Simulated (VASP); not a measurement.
**OsI: single point with PBE**

The system is OsI.

```xyz
2
Lattice="3.3993 0.0000 0.0000 0.0000 3.3993 0.0000 0.0000 0.0000 3.3993" Properties=species:S:1:pos:R:3 pbc="T T T"
Os    1.6996    1.6996    1.6996
I     0.0000    0.0000    0.0000
```

The cell was generated, and may not be a known phase.

- Program: VASP 6.6.1
- Task: single point
- Functional: PBE
- Potentials or basis: VASP PAW PBE potentials, release 64 (Os, I)
- Cutoff: 600 eV
- k mesh: 4 × 4 × 4
- Occupations: gaussian, width 0.1 eV
- Spin: collinear spin
- Starting moments: [1.0, 0.0] μB

| Item | Value |
| --- | --- |
| Pressure | -0.1 GPa |
| Net moment | 0.59 μB per cell |
| Site moments | Os +0.62; I -0.01 μB |
| Valence electrons inside the program's atomic spheres | Os 6.88; I 4.20 |

Levels at points of the mesh, in eV from the Fermi level:
Spin up:
```tsv
k point	band 5	band 6	band 7	band 8	band 9	band 10	band 11	band 12
(0.00, 0.00, 0.00)	-3.46	-3.46	-1.29	-1.29	-1.29	-0.61	6.54	6.54
(0.50, 0.00, 0.00)	-3.60	-1.16	-0.48	1.76	1.76	3.39	3.92	4.79
(0.50, 0.50, 0.00)	-2.36	-2.36	-1.81	-1.41	-0.29	0.59	7.32	7.32
(0.50, 0.50, 0.50)	-0.21	-0.21	0.48	0.48	0.48	1.84	1.84	1.84
```
Spin down:
```csv
k point,band 3,band 4,band 5,band 6,band 7,band 8,band 9,band 10,band 11,band 12
"(0.00, 0.00, 0.00)",-3.76,-3.48,-3.48,-3.48,-1.04,-1.04,-1.04,-0.45,6.70,6.70
"(0.50, 0.00, 0.00)",-4.67,-4.67,-3.09,-0.90,0.15,1.92,1.92,3.44,3.89,4.95
"(0.50, 0.50, 0.00)",-7.48,-4.34,-2.14,-2.14,-1.83,-1.19,0.40,1.07,7.40,7.40
"(0.50, 0.50, 0.50)",-7.96,-7.96,0.48,0.48,0.53,0.53,0.53,2.05,2.05,2.05
```

It took 18 s on 1 thread of Intel(R) Xeon(R) Processor (Emerald Rapids) (shared host), peak memory 0.18 GiB.

Caveat: the k points lie up to 0.46 Å⁻¹ apart; spin-orbit coupling is left out, which moves the levels of the heavy elements.
